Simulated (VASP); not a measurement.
Input of a VASP 6.6.1 run:

INCAR

```
PREC     = Accurate       # precision mode
ENCUT    = 520            # plane-wave cutoff, eV
EDIFF    = 1E-6           # SCF threshold, eV
ISMEAR   = 0              # smearing method
SIGMA    = 0.04           # smearing width, eV
LREAL    = F              # projectors in reciprocal space
LASPH    = T              # aspherical terms in the spheres
NELM     = 120            # most SCF steps
ALGO     = Normal         # electronic algorithm
ISIF     = 2              # what is computed and relaxed
LWAVE    = F              # write WAVECAR
LCHARG   = F              # write CHGCAR
LDIPOL   = T            
IDIPOL   = 3            
DIPOL    = 0.5 0.5 0.651
GGA      = PS             # functional
NBANDS   = 16             # bands
GGA_COMPAT= F            
NELMDL   = -8
```

File KPOINTS:

```
Automatic mesh
0
Gamma
  12 12 1
```

The input POSCAR:

```
GaN
1.0
    3.2262872128      0.0000000000      0.0000000000
   -1.6131436064      2.7940466862      0.0000000000
    0.0000000000      0.0000000000     21.9600000000
Ga N
1 1
Direct
    0.3333333333      0.6666666667      0.6503674555
    0.0000000000      0.0000000000      0.6511252542
```

Potentials or basis: VASP PAW PBE potentials, release 64 (Ga_d, N).

Run with:

```bash
$ cat potpaw_PBE.64/Ga_d/POTCAR potpaw_PBE.64/N/POTCAR > POTCAR
$ mpirun -np 1 vasp_std > vasp.out
```

Problem. Estimate the band gap on the k mesh.

Solution. 2.09 eV, indirect (least direct gap 2.44 eV).

Problem. What does it give for the largest force?

Solution. 0.067 eV/Å.

Forces on the atoms (eV/Å):
```
Ga   0.000  0.000  0.067
N    0.000  0.000 -0.067
```

Caveat: the PAW data sets were made with another functional, which shifts forces and pressure a little.

Cost: the PBEsol single point behind this (2 atoms in its input) needed 2.4 min on one MPI rank of Intel Xeon 8259CL. The host was shared with other jobs.
